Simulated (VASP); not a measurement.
# B6Se (Pm-3m) in VASP: single point with PBE

Aim: the single point of B6Se with PBE.

All numbers are computed with VASP 6.6.1; they aren't measurements. Logs are shortened: lines on timing, memory, paths and dates and some standing lists are left out, and cuts for length are marked.

### Step 1. The cell of the first run

The structure is cubic, space group Pm-3m (No. 221). Conventional cell: a = 3.983 Å, b = 3.983 Å, c = 3.983 Å, α = 90.00°, β = 90.00°, γ = 90.00°. Within 4.0 Å of Se (site symmetry m-3m) lie 24 B at 2.93 Å and 6 Se at 3.98 Å. B (site symmetry 4mm) has 5 B at 1.65 Å within 2.2 Å.

### Step 2. Single point, PBE

INCAR

```
PREC = Accurate
ENCUT = 500
EDIFF = 1E-6
ISMEAR = 1
SIGMA = 0.0465
LREAL = F
LASPH = T
NELM = 120
ALGO = Normal
ISIF = 2
LWAVE = F
LCHARG = T
GGA = PE
LELF = T
LVHAR = T
NBANDS = 21
GGA_COMPAT = F
```

KPOINTS

```
Automatic mesh
0
Gamma
  7 7 7
```

POSCAR

```
B6Se
1.0
    3.9834520000      0.0000000000      0.0000000000
    0.0000000000      3.9834520000      0.0000000000
    0.0000000000      0.0000000000      3.9834520000
Se B
1 6
Direct
    0.0000000000      0.0000000000      0.0000000000
    0.5000000000      0.5000000000      0.2070000000
    0.5000000000      0.5000000000      0.7930000000
    0.2070000000      0.5000000000      0.5000000000
    0.7930000000      0.5000000000      0.5000000000
    0.5000000000      0.2070000000      0.5000000000
    0.5000000000      0.7930000000      0.5000000000
```

Potentials or basis: VASP PAW PBE potentials, release 64 (Se, B).

The run is started by

```
$ cat potpaw_PBE.64/Se/POTCAR potpaw_PBE.64/B/POTCAR > POTCAR
$ mpirun -np 1 vasp_std > vasp.out
```

OUTCAR:

```text
PREC = Accurate
   ENCUT = 500
   EDIFF = 1E-6
   ISMEAR = 1
   LREAL = F
   LASPH = T
   NELM = 120
   ISIF = 2
   GGA = PE

 ion  position               nearest neighbor table
   1  0.000  0.000  0.000-
   2  0.500  0.500  0.207-   3 1.65   4 1.65   5 1.65   6 1.65   7 1.65
   3  0.500  0.500  0.793-   2 1.65   4 1.65   5 1.65   6 1.65   7 1.65
   4  0.207  0.500  0.500-   5 1.65   3 1.65   2 1.65   6 1.65   7 1.65
   5  0.793  0.500  0.500-   4 1.65   3 1.65   2 1.65   6 1.65   7 1.65
   6  0.500  0.207  0.500-   7 1.65   3 1.65   4 1.65   5 1.65   2 1.65
   7  0.500  0.793  0.500-   6 1.65   3 1.65   4 1.65   5 1.65   2 1.65

  LATTYP: Found a simple cubic cell.
 ALAT       =     3.9834520000

  Lattice vectors:

 A1 = (   3.9834520000,   0.0000000000,   0.0000000000)
 A2 = (   0.0000000000,   3.9834520000,   0.0000000000)
 A3 = (   0.0000000000,   0.0000000000,   3.9834520000)

Analysis of symmetry for initial positions (statically):
=====================================================================
 Subroutine PRICEL returns:
 Original cell was already a primitive cell.

 Routine SETGRP: Setting up the symmetry group for a
 simple cubic supercell.

 Subroutine GETGRP returns: Found 48 space group operations
 (whereof 48 operations were pure point group operations)
 out of a pool of 48 trial point group operations.

The static configuration has the point symmetry O_h .

Analysis of symmetry for dynamics (positions and initial velocities):
=====================================================================
 Subroutine PRICEL returns:
 Original cell was already a primitive cell.

 Routine SETGRP: Setting up the symmetry group for a
 simple cubic supercell.

 Subroutine GETGRP returns: Found 48 space group operations
 (whereof 48 operations were pure point group operations)
 out of a pool of 48 trial point group operations.

The dynamic configuration has the point symmetry O_h .

 Subroutine INISYM returns: Found 48 space group operations
 (whereof 48 operations are pure point group operations),
 and found     1 'primitive' translations

----------------------------------------------------------------------------------------

                                     Primitive cell

  volume of cell :      63.2090

  direct lattice vectors                    reciprocal lattice vectors
     3.983452000  0.000000000  0.000000000     0.251038546  0.000000000  0.000000000
     0.000000000  3.983452000  0.000000000     0.000000000  0.251038546  0.000000000
     0.000000000  0.000000000  3.983452000     0.000000000  0.000000000  0.251038546

  length of vectors
     3.983452000  3.983452000  3.983452000     0.251038546  0.251038546  0.251038546

  position of ions in fractional coordinates (direct lattice)
     0.000000000  0.000000000  0.000000000
     0.500000000  0.500000000  0.207000000
     0.500000000  0.500000000  0.793000000
     0.207000000  0.500000000  0.500000000
     0.793000000  0.500000000  0.500000000
     0.500000000  0.207000000  0.500000000
     0.500000000  0.793000000  0.500000000

  ion indices of the primitive-cell ions
   primitive index   ion index
                 1           1
                 2           2
                 3           3
                 4           4
                 5           5
                 6           6
                 7           7

----------------------------------------------------------------------------------------

 KPOINTS: Automatic mesh

Automatic generation of k-mesh.
 Grid dimensions read from file:
 generate k-points for:    7    7    7

 Generating k-lattice:

  Cartesian coordinates                     Fractional coordinates (reciprocal lattice)
     0.035862649  0.000000000  0.000000000     0.142857143  0.000000000  0.000000000
     0.000000000  0.035862649  0.000000000     0.000000000  0.142857143  0.000000000
     0.000000000  0.000000000  0.035862649     0.000000000  0.000000000  0.142857143

  Length of vectors
     0.035862649  0.035862649  0.035862649

  Shift w.r.t. Gamma in fractional coordinates (k-lattice)
     0.000000000  0.000000000  0.000000000

 Subroutine IBZKPT returns following result:
 ===========================================

 Found     20 irreducible k-points:

 Following reciprocal coordinates:
            Coordinates               Weight
  0.000000  0.000000  0.000000      1.000000
  0.142857  0.000000  0.000000      6.000000
  0.285714  0.000000  0.000000      6.000000
  0.428571  0.000000  0.000000      6.000000
  0.142857  0.142857  0.000000     12.000000
  0.285714  0.142857  0.000000     24.000000
[... 12 lines left out ...]
  0.428571  0.428571  0.285714     24.000000
  0.428571  0.428571  0.428571      8.000000
   k-points           NKPTS =     20   k-points in BZ     NKDIM =     20   number of bands    NBANDS=     21
   number of dos      NEDOS =    301   number of ions     NIONS =      7
   total plane-waves  NPLWV =  27000
   dimension x,y,z NGX =    30 NGY =   30 NGZ =   30
   dimension x,y,z NGXF=    60 NGYF=   60 NGZF=   60
   ions per type =               1   6
   NGX,Y,Z   is equivalent  to a cutoff of  12.52, 12.52, 12.52 a.u.
   NGXF,Y,Z  is equivalent  to a cutoff of  25.04, 25.04, 25.04 a.u.
 SYSTEM =  unknown system
   PREC   = accura    normal or accurate (medium, high low for compatibility)
   ISTART =      0    job   : 0-new  1-cont  2-samecut
   ICHARG =      2    charge: 1-file 2-atom 10-const
   ISPIN  =      1    spin polarized calculation?
   LNONCOLLINEAR =      F non collinear calculations
   LSORBIT =      F    spin-orbit coupling
   LASPH  =      T    aspherical Exc in radial PAW
   ENCUT  =  500.0 eV  36.75 Ry    6.06 a.u.   7.26  7.26  7.26*2*pi/ulx,y,z
   NELM   =    120;   NELMIN=  2; NELMDL= -5     # of ELM steps
   EDIFF  = 0.1E-05   stopping-criterion for ELM
   LREAL  =      F    real-space projection
   EDIFFG = 0.1E-04   stopping-criterion for IOM
   NSW    =      0    number of steps for IOM
   IBRION =     -1    ionic relax: 0-MD 1-quasi-New 2-CG
   NFREE  =      0    steps in history (QN), initial steepest desc. (CG)
   ISIF   =      2    stress and relaxation
   ISYM   =      2    0-nonsym 1-usesym 2-fastsym
   POTIM  = 0.5000    time-step for ionic-motion
   TEBEG  =    0.0;   TEEND  =   0.0 temperature during run
   PSTRESS=    0.0 pullay stress
   NELECT =      24.0000    total number of electrons
   NUPDOWN=      -1.0000    fix difference up-down
   EMIN   =  10.00;   EMAX   =-10.00  energy-range for DOS
   EFERMI =   0.00;   METHOD = LEGACY
   ISMEAR =     1;   SIGMA  =   0.05  broadening in eV -4-tet -1-fermi 0-gaus
   EFERMI_NEDOS =   21; number of points for ismear=-14 and -15
   IALGO  =     38    algorithm
   IMIX   =      4    mixing-type and parameters
     AMIX     =   0.40;   BMIX     =  1.00
     AMIX_MAG =   1.60;   BMIX_MAG =  1.00
  volume/ion in A,a.u.               =       9.03        60.94
  Fermi-wavevector in a.u.,A,eV,Ry     =   1.185457  2.240188 19.120367  1.405307
  Thomas-Fermi vector in A             =   2.321650
   LORBIT       =      0    0 simple, 1 ext, 2 COOP (PROOUT), +10 PAW based schemes
   GGA     = PE    functional components
   LHFCALC =     F    Hartree Fock is set to
   AEXX    =    0.0000 exact exchange contribution
   IVDW    =     0    specifies the selected vdW correction
   LEPSILON=     F    determine dielectric tensor
   LRPA    =     F    only Hartree local field effects (RPA)
 non-spin polarized calculation
 Methfessel and Paxton  Order N= 1 SIGMA  =   0.05
  energy-cutoff  :      500.00
  volume of cell :       63.21
 maximum number of plane-waves:      1615
 NGX is ok and might be reduce to    30

 number of electron      23.9999998 magnetization

 Free energy of the ion-electron system (eV)
  ---------------------------------------------------
  ext. energy  EPLUGINS =         0.00000000
  ---------------------------------------------------
  free energy    TOTEN  =       -38.08657281 eV

  energy without entropy =      -38.08626118  energy(sigma->0) =      -38.08646893

 E-fermi :   5.2628     XC(G=0): -11.2442

 val. band max:        5.2094592567   @ k =   0.2857   0.0000   0.0000
 cond. band min:       5.2774463350   @ k =   0.4286   0.0000   0.0000
 fundamental gap:      0.0679870783
 Fermi energy:         5.2627581730

 k-point     1 :       0.0000    0.0000    0.0000
  band No.  band energies     occupation
      1     -10.8143      2.00000
      2      -7.5372      2.00000
      3      -2.1448      2.00000
      4      -2.1448      2.00000
      5      -2.1448      2.00000
      6      -0.1735      2.00000
[... 13 lines left out ...]
     20      16.7894      0.00000
     21      16.7894      0.00000

 k-point     2 :       0.1429    0.0000    0.0000
  band No.  band energies     occupation
      1     -10.7091      2.00000
      2      -7.6772      2.00000
      3      -2.4405      2.00000
      4      -2.0142      2.00000
      5      -2.0142      2.00000
      6      -0.4677      2.00000
[... 13 lines left out ...]
     20      15.8557      0.00000
     21      15.8666      0.00000

 k-point     3 :       0.2857    0.0000    0.0000
  band No.  band energies     occupation
      1     -10.4215      2.00000
      2      -8.0648      2.00000
      3      -2.7200      2.00000
      4      -1.6555      2.00000
      5      -1.6555      2.00000
      6      -1.1540      2.00000
[... 13 lines left out ...]
     20      15.6717      0.00000
     21      15.6717      0.00000
[... 361 lines left out ...]
 k-point    19 :       0.4286    0.4286    0.2857
  band No.  band energies     occupation
      1      -9.6461      2.00000
      2      -7.7628      2.00000
      3      -3.6853      2.00000
      4      -3.6462      2.00000
      5      -2.6783      2.00000
      6      -0.3323      2.00000
[... 13 lines left out ...]
     20      15.9184      0.00000
     21      16.8330      0.00000

 k-point    20 :       0.4286    0.4286    0.4286
  band No.  band energies     occupation
      1      -9.5696      2.00000
      2      -7.6063      2.00000
      3      -3.3887      2.00000
      4      -3.2195      2.00000
      5      -3.2195      2.00000
      6      -0.7663      2.00000
[... 13 lines left out ...]
     20      15.4632      0.00000
     21      16.6141      0.00000

------------------------ aborting loop because EDIFF is reached ----------------------------------------

  FORCE on cell =-STRESS in cart. coord.  units (eV):
  Direction    XX          YY          ZZ          XY          YZ          ZX
  --------------------------------------------------------------------------------------
  -------------------------------------------------------------------------------------
  Total       12.5677536     12.5677536     12.5677536      0.0000000     -0.0000000      0.0000000
  in kB      318.5587042    318.5587042    318.5587042      0.0000000     -0.0000000      0.0000000
  external PRESSURE =     318.5587042 kB  Pullay stress =       0.0000000 kB

 VOLUME and BASIS-vectors are now :
 -----------------------------------------------------------------------------
  energy-cutoff  :      500.00
  volume of cell :       63.21
      direct lattice vectors                 reciprocal lattice vectors
     3.983452000  0.000000000  0.000000000     0.251038546  0.000000000  0.000000000
     0.000000000  3.983452000  0.000000000     0.000000000  0.251038546  0.000000000
     0.000000000  0.000000000  3.983452000     0.000000000  0.000000000  0.251038546

 POSITION                                       TOTAL-FORCE (eV/Angst)
 -----------------------------------------------------------------------------------
      0.00000      0.00000      0.00000         0.000000      0.000000      0.000000
      1.99173      1.99173      0.82457         0.000000      0.000000     -3.646717
      1.99173      1.99173      3.15888         0.000000      0.000000      3.646717
      0.82457      1.99173      1.99173        -3.646717      0.000000      0.000000
      3.15888      1.99173      1.99173         3.646717      0.000000      0.000000
      1.99173      0.82457      1.99173         0.000000     -3.646717      0.000000
      1.99173      3.15888      1.99173         0.000000      3.646717      0.000000
 -----------------------------------------------------------------------------------
    total drift:                               -0.000000      0.000000     -0.000000

  FREE ENERGIE OF THE ION-ELECTRON SYSTEM (eV)
  ---------------------------------------------------
  free  energy   TOTEN  =       -38.0865728079 eV

  energy  without entropy=      -38.0862611814  energy(sigma->0) =      -38.08646893
```

Run time: 30 s. Hardware: 1 thread of Intel Xeon (Emerald Rapids), shared host; peak memory 0.17 GiB.

What came out:

* Free energy: -38.0866 eV
* Pressure: 31.9 GPa
* Largest force: 3.647 eV/Å
* Band gap on the k mesh: zero (bands 12 and 13 overlap by 2.30 eV)

Forces on the atoms (eV/Å):
```
Se   0.000  0.000  0.000
B    0.000  0.000 -3.647
B    0.000  0.000  3.647
B   -3.647  0.000  0.000
B    3.647  0.000  0.000
B    0.000 -3.647  0.000
B    0.000  3.647  0.000
```

Caveat: the cell stands under pressure; forces of over 1 eV/Å act on the atoms, so gaps and moduli don't describe the material at rest.

The gap in the log of VASP goes by the Fermi energy; the results here count the filled bands.